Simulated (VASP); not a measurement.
Write the native input for VASP 6.6.1 that does the following.

* Task: relaxation of the atoms
* Functional: PBE
* Potentials or basis: VASP PAW PBE potentials, release 64 (Al, Ru_pv)
* Cutoff: 520 eV
* k mesh: 2 × 2 × 2
* Occupations: methfessel-paxton, width 0.1 eV
* Spin: no spin polarisation
* Dipole correction: no
* Further INCAR settings: LREAL = Auto; ALGO = Normal; EDIFF = 1e-06; IBRION = 2; EDIFFG = -0.02; NSW = 90

The structure of Al16Ru15 (a cell with a defect) lies in POSCAR:

```
Al16Ru15
1.0
    0.0000000000      6.0068828200      6.0068828200
    6.0068828200      0.0000000000      6.0068828200
    6.0068828200      6.0068828200      0.0000000000
Al Ru
16 15
Direct
    0.0000000000      0.0000000000      0.0000000000
    0.2500000000      0.2500000000      0.2500000000
    0.0000000000      0.0000000000      0.5000000000
    0.2500000000      0.2500000000      0.7500000000
    0.0000000000      0.5000000000      0.0000000000
    0.2500000000      0.7500000000      0.2500000000
    0.0000000000      0.5000000000      0.5000000000
    0.2500000000      0.7500000000      0.7500000000
    0.5000000000      0.0000000000      0.0000000000
    0.7500000000      0.2500000000      0.2500000000
    0.5000000000      0.0000000000      0.5000000000
    0.7500000000      0.2500000000      0.7500000000
    0.5000000000      0.5000000000      0.0000000000
    0.7500000000      0.7500000000      0.2500000000
    0.5000000000      0.5000000000      0.5000000000
    0.7500000000      0.7500000000      0.7500000000
    0.1250000000      0.1250000000      0.1250000000
    0.1250000000      0.1250000000      0.6250000000
    0.3750000000      0.3750000000      0.8750000000
    0.1250000000      0.6250000000      0.1250000000
    0.3750000000      0.8750000000      0.3750000000
    0.1250000000      0.6250000000      0.6250000000
    0.3750000000      0.8750000000      0.8750000000
    0.6250000000      0.1250000000      0.1250000000
    0.8750000000      0.3750000000      0.3750000000
    0.6250000000      0.1250000000      0.6250000000
    0.8750000000      0.3750000000      0.8750000000
    0.6250000000      0.6250000000      0.1250000000
    0.8750000000      0.8750000000      0.3750000000
    0.6250000000      0.6250000000      0.6250000000
    0.8750000000      0.8750000000      0.8750000000
```

One way to write it, as run:

INCAR

```
SYSTEM = Al16Ru15
PREC     = Accurate       ! precision mode
ENCUT    = 520            ! plane-wave cutoff, eV
EDIFF    = 1E-6           ! SCF threshold, eV
ISMEAR   = 1              ! smearing method
SIGMA    = 0.1            ! smearing width, eV
LREAL    = Auto         
LASPH    = .TRUE.         ! aspherical terms in the spheres
NELM     = 80             ! most SCF steps
ALGO     = Normal         ! electronic algorithm
ISIF     = 2              ! what is computed and relaxed
LWAVE    = .FALSE.        ! write WAVECAR
LCHARG   = .FALSE.        ! write CHGCAR
GGA      = PE             ! functional
IBRION   = 2              ! ionic algorithm
NSW      = 90             ! ionic steps
EDIFFG   = -0.02          ! ionic threshold
LUSENCCL = .FALSE.
```

KPOINTS

```
Automatic mesh
0
G
  2 2 2
  0 0 0
```

Potentials or basis: VASP PAW PBE potentials, release 64 (Al, Ru_pv).

Command:

```console
$ cat potpaw_PBE.64/Al/POTCAR potpaw_PBE.64/Ru_pv/POTCAR > POTCAR
$ mpirun -np 1 vasp_std > vasp.out
```

It gave:

```
Energy gained by relaxing    : 1.2 meV/atom
Ionic steps                  : 6
Pressure after relaxing      : -1.0 GPa
Largest force after relaxing : 0.004 eV/Å
Band gap on the k mesh       : zero (bands 129 and 130 overlap by 0.52 eV)
```

Caveat: the k points lie up to 0.45 Å⁻¹ apart, too coarse for converged energies and pressures of a metal.

It took 7.4 min on 1 × NVIDIA H100 80GB with 1 thread of AMD EPYC 7R13 Processor (Zen 3) (shared host), peak memory 1.6 GiB.
